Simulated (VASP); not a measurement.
# Rh (P6_3/mmc) in VASP: notebook, part 2 of 2

VASP 6.6.1. Earlier steps stand in the parts before.

**3. Single point, r2SCAN**

Contents of POSCAR:

```
Rh
1.0
    2.7309790400      0.0000000000      0.0000000000
   -1.3654895200      2.3650972300      0.0000000000
    0.0000000000      0.0000000000      4.4284890000
Rh
2
Direct
    0.6666666667      0.3333333333      0.7500000000
    0.3333333333      0.6666666667      0.2500000000
```

Contents of INCAR.step1:

```
SYSTEM = Rh
ALGO = Normal
EDIFF = 1E-5
ENCUT = 550
GGA = PE
GGA_COMPAT = .False.
ISMEAR = 1
LASPH = .True.
LCHARG = .False.
LREAL = .False.
LWAVE = .True.
NBANDS = 22
NELM = 120
PREC = Accurate
SIGMA = 0.15
```

Contents of INCAR.step2:

```
SYSTEM = Rh
ALGO = Normal
EDIFF = 1E-6
ENCUT = 550
GGA_COMPAT = .False.
ISIF = 2
ISMEAR = 1
ISTART = 1
LASPH = .True.
LCHARG = .False.
LMIXTAU = .True.
LREAL = .False.
LWAVE = .False.
METAGGA = R2SCAN
NBANDS = 22
NELM = 120
PREC = Accurate
SIGMA = 0.15
```

Contents of KPOINTS:

```
k-points
0
Gamma
  4 4 3
  0 0 0
```

Potentials or basis: VASP PAW PBE potentials, release 64 (Rh_pv).

Launch:

```
cat potpaw_PBE.64/Rh_pv/POTCAR > POTCAR
cp INCAR.step1 INCAR
mpirun -np 1 vasp_std > vasp.out
cp INCAR.step2 INCAR
mpirun -np 1 vasp_std > vasp.out
```

OUTCAR:

```text
SYSTEM = Rh
   EDIFF = 1E-6
   ENCUT = 550
   ISIF = 2
   ISMEAR = 1
   ISTART = 1
   LASPH = .True.
   LREAL = .False.
   METAGGA = R2SCAN
   NELM = 120
   PREC = Accurate

 ion  position               nearest neighbor table
   1  0.667  0.333  0.750-   2 2.72   2 2.72   2 2.72   2 2.72   2 2.72   2 2.72
   2  0.333  0.667  0.250-   1 2.72   1 2.72   1 2.72   1 2.72   1 2.72   1 2.72

  LATTYP: Found a hexagonal cell.
 ALAT       =     2.7309790400
 C/A-ratio  =     1.6215756090

  Lattice vectors:

 A1 = (   2.7309790400,   0.0000000000,   0.0000000000)
 A2 = (  -1.3654895200,   2.3650972300,   0.0000000000)
 A3 = (   0.0000000000,   0.0000000000,   4.4284890000)

Analysis of symmetry for initial positions (statically):
=====================================================================
 Subroutine PRICEL returns:
 Original cell was already a primitive cell.

 Routine SETGRP: Setting up the symmetry group for a
 hexagonal supercell.

 Subroutine GETGRP returns: Found 24 space group operations
 (whereof 12 operations were pure point group operations)
 out of a pool of 24 trial point group operations.

The static configuration has the point symmetry D_3d.
 The point group associated with its full space group is D_6h.
[... 142 lines left out ...]
  free energy    TOTEN  =       -48.55718965 eV

  energy without entropy =      -48.54871047  energy(sigma->0) =      -48.55436326

 E-fermi :  11.0997     XC(G=0): -14.9001

 val. band max:       11.0963498782   @ k =   0.0000   0.0000   0.3333
 cond. band min:      11.1563964180   @ k =   0.2500   0.0000   0.3333
 fundamental gap:      0.0600465398
 Fermi energy:        11.0996845275

 k-point     1 :       0.0000    0.0000    0.0000
  band No.  band energies     occupation
      1     -37.2940      2.00000
      2     -36.7976      2.00000
      3     -36.7976      2.00000
      4     -36.6982      2.00000
      5     -36.6982      2.00000
      6     -36.5936      2.00000
[... 189 lines left out ...]
     21      24.7310      0.00000
     22      25.1783      0.00000

------------------------ aborting loop because EDIFF is reached ----------------------------------------

  FORCE on cell =-STRESS in cart. coord.  units (eV):
  Direction    XX          YY          ZZ          XY          YZ          ZX
  --------------------------------------------------------------------------------------
  -------------------------------------------------------------------------------------
  Total       -2.7105819     -2.7105820     -0.8994293      0.0000000      0.0000000      0.0000000
  in kB     -151.8274114   -151.8274119    -50.3795940      0.0000000      0.0000000      0.0000000
  external PRESSURE =    -118.0114725 kB  Pullay stress =       0.0000000 kB

 VOLUME and BASIS-vectors are now :
 -----------------------------------------------------------------------------
  energy-cutoff  :      550.00
  volume of cell :       28.60
      direct lattice vectors                 reciprocal lattice vectors
     2.730979040  0.000000000  0.000000000     0.366169050  0.211407799  0.000000000
    -1.365489520  2.365097230  0.000000000     0.000000000  0.422815598  0.000000000
     0.000000000  0.000000000  4.428489000     0.000000000  0.000000000  0.225810655

 POSITION                                       TOTAL-FORCE (eV/Angst)
 -----------------------------------------------------------------------------------
      1.36549      0.78837      3.32137        -0.000000     -0.000000      0.000000
     -0.00000      1.57673      1.10712         0.000000      0.000000      0.000000
 -----------------------------------------------------------------------------------
    total drift:                               -0.000000      0.000000     -0.000000

  FREE ENERGIE OF THE ION-ELECTRON SYSTEM (eV)
  ---------------------------------------------------
  free  energy   TOTEN  =       -48.5571896489 eV

  energy  without entropy=      -48.5487104695  energy(sigma->0) =      -48.55436326
```

OUTCAR.step1:

```text
SYSTEM = Rh
   EDIFF = 1E-5
   ENCUT = 550
   GGA = PE
   ISMEAR = 1
   LASPH = .True.
   LREAL = .False.
[... 405 lines left out ...]
      1.36549      0.78837      3.32137         0.000000     -0.000000      0.000000
     -0.00000      1.57673      1.10712        -0.000000      0.000000      0.000000
 -----------------------------------------------------------------------------------
    total drift:                               -0.000000      0.000000     -0.000000

  FREE ENERGIE OF THE ION-ELECTRON SYSTEM (eV)
  ---------------------------------------------------
  free  energy   TOTEN  =       -14.8199805222 eV

  energy  without entropy=      -14.8104795340  energy(sigma->0) =      -14.81681353
```

OSZICAR.step1:

```text
N       E                     dE             d eps       ncg     rms          rms(c)
DAV:   1     0.338830798223E+03    0.33883E+03   -0.20028E+04   352   0.164E+03
DAV:   2    -0.814156663449E+01   -0.34697E+03   -0.33449E+03   370   0.482E+02
DAV:   3    -0.157076349373E+02   -0.75661E+01   -0.74912E+01   418   0.803E+01
DAV:   4    -0.157567925845E+02   -0.49158E-01   -0.49151E-01   382   0.652E+00
DAV:   5    -0.157575857696E+02   -0.79319E-03   -0.79318E-03   430   0.862E-01    0.128E+01
DAV:   6    -0.148555875920E+02    0.90200E+00   -0.21443E+00   370   0.155E+01    0.424E+00
DAV:   7    -0.148257933308E+02    0.29794E-01   -0.45803E-02   388   0.192E+00    0.194E+00
DAV:   8    -0.148202474280E+02    0.55459E-02   -0.57944E-03   382   0.845E-01    0.285E-01
DAV:   9    -0.148199670178E+02    0.28041E-03   -0.19126E-04   400   0.161E-01    0.405E-02
DAV:  10    -0.148199806064E+02   -0.13589E-04   -0.12140E-05   260   0.366E-02    0.554E-03
DAV:  11    -0.148199805222E+02    0.84192E-07   -0.12014E-06   212   0.119E-02
   1 F= -.14819981E+02 E0= -.14816814E+02  d E =-.950099E-02
```

Run time: 68 s. Hardware: 1 thread of Intel Xeon 8259CL, shared host; peak memory 0.16 GiB.

What came out:

| Property | Result |
| --- | --- |
| Free energy | -48.5572 eV |
| Pressure | -11.8 GPa |
| Band gap on the k mesh | zero (bands 15 and 16 overlap by 1.77 eV) |

Levels at points of the mesh, in eV from the Fermi level:
```tsv
k point	band 13	band 14	band 15	band 16	band 17	band 18
(0.00, 0.00, 0.00)	-2.49	-1.80	-1.80	0.19	0.19	0.97
(0.50, 0.00, 0.00)	-1.99	0.40	0.64	0.69	3.12	5.24
```

Caveat: the k points lie up to 0.66 Å⁻¹ apart, too coarse for converged energies and pressures of a metal; the PAW data sets were made with another functional, which shifts forces and pressure a little.

**4. Single point, r2SCAN**

POSCAR is that of step 3.

Contents of INCAR.step1:

```
PREC = Accurate ; ENCUT = 550
ISMEAR = 1 ; SIGMA = 0.15
LREAL = False ; LASPH = True
NELM = 120 ; NBANDS = 22
GGA = PE ; ALGO = Normal
EDIFF = 1E-5 ; LWAVE = True
LCHARG = False ; GGA_COMPAT = False
```

Contents of INCAR.step2:

```
PREC = Accurate ; ENCUT = 550
EDIFF = 1E-6 ; ISMEAR = 1
SIGMA = 0.15 ; LREAL = False
LASPH = True ; NELM = 120
ALGO = Normal ; ISIF = 2
LWAVE = False ; LCHARG = False
METAGGA = R2SCAN ; LMIXTAU = True
NBANDS = 22 ; ISTART = 1
GGA_COMPAT = False
```

Contents of KPOINTS:

```
Automatic mesh
0
Gamma
  6 6 3
```

Launch:

```
cat potpaw_PBE.64/Rh_pv/POTCAR > POTCAR
cp INCAR.step1 INCAR
mpirun -np 1 vasp_std > vasp.out
cp INCAR.step2 INCAR
mpirun -np 1 vasp_std > vasp.out
```

It took 80 s on 1 thread of Intel Xeon 8259CL, shared host; peak memory 0.16 GiB.

It converged, with:

| Property | Result |
| --- | --- |
| Free energy | -48.1118 eV |
| Pressure | -8.5 GPa |
| Band gap on the k mesh | zero (bands 15 and 16 overlap by 2.31 eV) |

Stress tensor (GPa, compression positive):
```
 -4.78   0.00   0.00
  0.00  -4.78   0.00
  0.00   0.00 -15.83
```

Levels at points of the mesh, in eV from the Fermi level:
```csv
k point,band 13,band 14,band 15,band 16,band 17,band 18
"(0.00, 0.00, 0.00)",-2.31,-1.75,-1.75,0.24,0.24,1.01
"(0.50, 0.00, 0.00)",-1.92,0.56,0.69,0.85,3.21,5.36
```

Caveat: the k points lie up to 0.47 Å⁻¹ apart, too coarse for converged energies and pressures of a metal; the PAW data sets were made with another functional, which shifts forces and pressure a little.

**5. Overview**

```tsv
k mesh	gap on the mesh (eV)	pressure (GPa)
3 × 3 × 2	none	0.9
4 × 4 × 3	none	-11.8
6 × 6 × 3	none	-8.5
```

Alike in all rows: task single point; level r2SCAN; potentials or basis VASP PAW PBE potentials, release 64 (Rh_pv); no spin polarisation; cell as given; cutoff (eV) 550; smearing methfessel-paxton 0.15 eV.

Caveats: all runs use coarse meshes; the PAW data sets were made with another functional, which shifts forces and pressure a little.

Absolute energies hang on the potentials; compare differences alone.

The gap in the log of VASP goes by the Fermi energy; the results here count the filled bands.